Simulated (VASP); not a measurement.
# HfSi2 (Cmcm) in VASP: relaxation of shape and atoms at fixed volume with r2SCAN

Aim: the relaxation of shape and atoms at fixed volume of HfSi2 with r2SCAN.

Program: VASP 6.6.1. These are calculated values, not measurements. Logs are shortened: lines on timing, memory, paths and dates and some standing lists are left out, and cuts for length are marked.

## Step 1: The cell of the first run

It takes space group Cmcm (No. 63, orthorhombic). Conventional cell: a = 3.588 Å, b = 14.216 Å, c = 3.580 Å, α = 90.00°, β = 90.00°, γ = 90.00°. Within 3.6 Å of Hf (site symmetry m2m) lie 10 Si at 2.64 to 2.88 Å and 6 Hf at 3.48 to 3.59 Å. Si (site symmetry m2m) has 2 Si at 2.35 Å and 6 Hf at 2.64 to 2.88 Å within 3.1 Å. Si (site symmetry m2m) has 8 Si at 2.53 to 3.32 Å and 4 Hf at 2.73 Å within 3.4 Å.

## Step 2: Relaxation of shape and atoms at fixed volume, r2SCAN (15.22 Å³/atom)

File POSCAR:

```
HfSi2
1.0
    1.7939303232     -7.1082461288      0.0000000000
    1.7939303232      7.1082461288      0.0000000000
    0.0000000000      0.0000000000      3.5800005873
Hf Si
2 4
Direct
    0.8949348553      0.1050651447      0.2500000000
    0.1050651447      0.8949348553      0.7500000000
    0.5538095587      0.4461904413      0.2500000000
    0.4461904413      0.5538095587      0.7500000000
    0.2501840808      0.7498159192      0.2500000000
    0.7498159192      0.2501840808      0.7500000000
```

File INCAR.step1:

```
SYSTEM = HfSi2
  ALGO = Normal
  EDIFF = 1E-5
  EDIFFG = -0.005
  ENCUT = 550
  GGA = PE
  GGA_COMPAT = .False.
  IBRION = 2
  ISIF = 3
  ISMEAR = 0
  KPAR = 4
  LASPH = .True.
  LCHARG = .False.
  LREAL = .False.
  LWAVE = .True.
  NELM = 120
  NELMIN = 4
  NSW = 100
  PREC = Accurate
  SIGMA = 0.1
```

File INCAR.step2:

```
SYSTEM = HfSi2
  ALGO = Normal
  EDIFF = 1E-7
  EDIFFG = -0.01
  ENCUT = 550
  GGA_COMPAT = .False.
  IBRION = 2
  ISIF = 4
  ISMEAR = 0
  ISTART = 1
  KPAR = 4
  LASPH = .True.
  LCHARG = .False.
  LMIXTAU = .True.
  LREAL = .False.
  LWAVE = .False.
  METAGGA = R2SCAN
  NELM = 120
  NELMIN = 4
  NSW = 50
  PREC = Accurate
  SIGMA = 0.1
```

File KPOINTS:

```
k-points
0
Gamma
  10 10 10
  0 0 0
```

Potentials or basis: VASP PAW PBE potentials, release 64 (Hf_pv, Si).

Started as:

```sh
cat potpaw_PBE.64/Hf_pv/POTCAR potpaw_PBE.64/Si/POTCAR > POTCAR
cp INCAR.step1 INCAR
mpirun -np 4 vasp_std > vasp.out
cp INCAR.step2 INCAR
mpirun -np 4 vasp_std > vasp.out
```

OUTCAR:

```text
SYSTEM = HfSi2
   EDIFF = 1E-7
   EDIFFG = -0.01
   ENCUT = 550
   IBRION = 2
   ISIF = 4
   ISMEAR = 0
   ISTART = 1
   LASPH = .True.
   LREAL = .False.
   METAGGA = R2SCAN
   NELM = 120
   NELMIN = 4
   NSW = 50
   PREC = Accurate

 ion  position               nearest neighbor table
   1  0.895  0.105  0.250-   4 2.64   4 2.64   4 2.64   4 2.64   5 2.73   5 2.73   6 2.73   6 2.73
                             3 2.88   3 2.88   2 3.48   2 3.48
   2  0.105  0.895  0.750-   3 2.64   3 2.64   3 2.64   3 2.64   6 2.73   6 2.73   5 2.73   5 2.73
                             4 2.88   4 2.88   1 3.48   1 3.48
   3  0.554  0.446  0.250-   4 2.35   4 2.35   2 2.64   2 2.64   2 2.64   2 2.64   1 2.88   1 2.88

   4  0.446  0.554  0.750-   3 2.35   3 2.35   1 2.64   1 2.64   1 2.64   1 2.64   2 2.88   2 2.88

   5  0.250  0.750  0.250-   6 2.53   6 2.53   6 2.53   6 2.53   1 2.73   1 2.73   2 2.73   2 2.73

   6  0.750  0.250  0.750-   5 2.53   5 2.53   5 2.53   5 2.53   2 2.73   2 2.73   1 2.73   1 2.73

  LATTYP: Found a base centered orthorhombic cell.
 ALAT       =     3.5878606464
 B/A-ratio  =     3.9623869650
 C/A-ratio  =     0.9978092630

  Lattice vectors:

 A1 = (   1.7939303232,  -7.1082461288,   0.0000000000)
 A2 = (   1.7939303232,   7.1082461288,   0.0000000000)
 A3 = (   0.0000000000,   0.0000000000,   3.5800005873)

Analysis of symmetry for initial positions (statically):
=====================================================================
 Subroutine PRICEL returns:
 Original cell was already a primitive cell.

 Routine SETGRP: Setting up the symmetry group for a
 base centered orthorhombic supercell.

 Subroutine GETGRP returns: Found  8 space group operations
 (whereof  4 operations were pure point group operations)
 out of a pool of  8 trial point group operations.

The static configuration has the point symmetry C_2h.
 The point group associated with its full space group is D_2h.

Analysis of symmetry for dynamics (positions and initial velocities):
=====================================================================
 Subroutine PRICEL returns:
 Original cell was already a primitive cell.

 Routine SETGRP: Setting up the symmetry group for a
 base centered orthorhombic supercell.

 Subroutine GETGRP returns: Found  8 space group operations
 (whereof  4 operations were pure point group operations)
[... 117 lines left out ...]
   ISIF   =      4    stress and relaxation
   ISYM   =      2    0-nonsym 1-usesym 2-fastsym
   POTIM  = 0.5000    time-step for ionic-motion
   TEBEG  =    0.0;   TEEND  =   0.0 temperature during run
   PSTRESS=    0.0 pullay stress
   NELECT =      36.0000    total number of electrons
   NUPDOWN=      -1.0000    fix difference up-down
   EMIN   =  10.00;   EMAX   =-10.00  energy-range for DOS
   EFERMI =   0.00;   METHOD = LEGACY
   ISMEAR =     0;   SIGMA  =   0.10  broadening in eV -4-tet -1-fermi 0-gaus
   EFERMI_NEDOS =   21; number of points for ismear=-14 and -15
   IALGO  =     38    algorithm
   IMIX   =      4    mixing-type and parameters
     AMIX     =   0.40;   BMIX     =  1.00
     AMIX_MAG =   1.60;   BMIX_MAG =  1.00
  volume/ion in A,a.u.               =      15.22       102.69
  Fermi-wavevector in a.u.,A,eV,Ry     =   1.200463  2.268545 19.607497  1.441110
  Thomas-Fermi vector in A             =   2.336298
   LORBIT       =      0    0 simple, 1 ext, 2 COOP (PROOUT), +10 PAW based schemes
   METAGGA = R2SCAN    functional components
   LHFCALC =     F    Hartree Fock is set to
   AEXX    =    0.0000 exact exchange contribution
   IVDW    =     0    specifies the selected vdW correction
   LEPSILON=     F    determine dielectric tensor
   LRPA    =     F    only Hartree local field effects (RPA)
 conjugate gradient relaxation of ions
 non-spin polarized calculation
 Gauss-broadening in eV      SIGMA  =   0.10
  energy-cutoff  :      550.00
  volume of cell :       91.30
 maximum number of plane-waves:      2696
   NGX = 29   NGY = 29   NGZ = 13

--------------------------------------- Ionic step        1  -------------------------------------------

 number of electron      36.0000002 magnetization

 Free energy of the ion-electron system (eV)
  ---------------------------------------------------
  ext. energy  EPLUGINS =         0.00000000
  ---------------------------------------------------
  free energy    TOTEN  =      -128.59354395 eV

  energy without entropy =     -128.58803411  energy(sigma->0) =     -128.59078903

------------------------ aborting loop because EDIFF is reached ----------------------------------------

  FORCE on cell =-STRESS in cart. coord.  units (eV):
  Direction    XX          YY          ZZ          XY          YZ          ZX
  --------------------------------------------------------------------------------------
  -------------------------------------------------------------------------------------
  Total        5.5520329      5.1887278      5.7319980      0.0000000      0.0000000      0.0000000
  in kB       97.4274853     91.0521797    100.5855265      0.0000000      0.0000000      0.0000000
  external PRESSURE =      96.3550638 kB  Pullay stress =       0.0000000 kB
[... 187 lines left out ...]
--------------------------------------- Ionic step        6  -------------------------------------------

 number of electron      36.0000003 magnetization

 Free energy of the ion-electron system (eV)
  ---------------------------------------------------
  ext. energy  EPLUGINS =         0.00000000
  ---------------------------------------------------
  free energy    TOTEN  =      -128.59601411 eV

  energy without entropy =     -128.59092414  energy(sigma->0) =     -128.59346912

 E-fermi :   9.1209     XC(G=0): -12.4794

 val. band max:        9.1195235129   @ k =   0.1000   0.1000   0.4000
 cond. band min:       9.1420887357   @ k =   0.5000   0.4000   0.3000
 fundamental gap:      0.0225652228
 Fermi energy:         9.1208537759

 k-point     1 :       0.0000    0.0000    0.0000
  band No.  band energies     occupation
      1     -22.7179      2.00000
      2     -22.5841      2.00000
      3     -22.5585      2.00000
      4     -22.5445      2.00000
      5     -22.5387      2.00000
      6     -22.4991      2.00000
[... 589 lines left out ...]
     21      10.2293      0.00000
     22      11.1227      0.00000

 [... further k-points ...]

------------------------ aborting loop because EDIFF is reached ----------------------------------------

  FORCE on cell =-STRESS in cart. coord.  units (eV):
  Direction    XX          YY          ZZ          XY          YZ          ZX
  --------------------------------------------------------------------------------------
  -------------------------------------------------------------------------------------
  Total        5.3192239      5.3043149      5.3129526      0.0000000     -0.0000000      0.0000000
  in kB       93.3421346     93.0805114     93.2320854      0.0000000     -0.0000000      0.0000000
  external PRESSURE =      93.2182438 kB  Pullay stress =       0.0000000 kB
[... 21 lines left out ...]
  FREE ENERGIE OF THE ION-ELECTRON SYSTEM (eV)
  ---------------------------------------------------
  free  energy   TOTEN  =      -128.5960141093 eV

  energy  without entropy=     -128.5909241398  energy(sigma->0) =     -128.59346912

 reached required accuracy - stopping structural energy minimisation
```

OUTCAR.step1:

```text
SYSTEM = HfSi2
   EDIFF = 1E-5
   EDIFFG = -0.005
   ENCUT = 550
   GGA = PE
   IBRION = 2
   ISIF = 3
   ISMEAR = 0
   LASPH = .True.
[... 1041 lines left out ...]
  -------------------------------------------------------------------------------------
  Total        0.0006221      0.0032545      0.0016568      0.0000000     -0.0000000      0.0000000
  in kB        0.0101370      0.0530349      0.0269993      0.0000000     -0.0000000      0.0000000
  external PRESSURE =       0.0300571 kB  Pullay stress =       0.0000000 kB
[... 21 lines left out ...]
  FREE ENERGIE OF THE ION-ELECTRON SYSTEM (eV)
  ---------------------------------------------------
  free  energy   TOTEN  =       -44.9353157505 eV

  energy  without entropy=      -44.9283740127  energy(sigma->0) =      -44.93184488

 reached required accuracy - stopping structural energy minimisation
```

It took 26 min on 4 MPI ranks of Intel Xeon 6975P-C (Granite Rapids), shared host; peak memory 0.58 GiB.

Results:

- Free energy: -128.5960 eV
- Energy gained by relaxing: 0.4 meV/atom
- Ionic steps: 6
- Pressure after relaxing: 9.3 GPa
- Largest force after relaxing: 0.003 eV/Å
- Band gap on the k mesh: zero (bands 18 and 19 overlap by 1.27 eV)

Forces in eV/Å, atoms in the order of the input:
```
Hf   0.000  0.001  0.000
Hf   0.000 -0.001  0.000
Si   0.000  0.002  0.000
Si   0.000 -0.002  0.000
Si   0.000 -0.003  0.000
Si   0.000  0.003  0.000
```

Step by step:
| step | energy change (eV) | largest force (eV/Å) | pressure (GPa) | volume (Å³) |
| --- | --- | --- | --- | --- |
| 1 | 0.0000 | 0.1025 | 9.64 | 91.30 |
| 2 | -0.0018 | 0.0465 | 9.46 | 91.30 |
| 3 | -0.0022 | 0.0354 | 9.36 | 91.30 |
| 4 | -0.0025 | 0.0150 | 9.33 | 91.30 |
| 5 | -0.0025 | 0.0112 | 9.32 | 91.30 |
| 6 | -0.0025 | 0.0031 | 9.32 | 91.30 |

Final structure:
```
Hf Si
1.0
     1.79799   -7.07599    0.00000
     1.79799    7.07599    0.00000
     0.00000    0.00000    3.58821
Hf Si
2 4
Cartesian
  1.7980 -5.5974 0.8971
  1.7980 5.5974 2.6912
  1.7980 -0.7704 0.8971
  1.7980 0.7704 2.6912
  1.7980 3.5361 0.8971
  1.7980 -3.5361 2.6912
```

Caveat: the PAW data sets were made with another functional, which shifts forces and pressure a little; spin-orbit coupling is left out, which moves the levels of the heavy elements.

The gap in the log of VASP goes by the Fermi energy; the results here count the filled bands.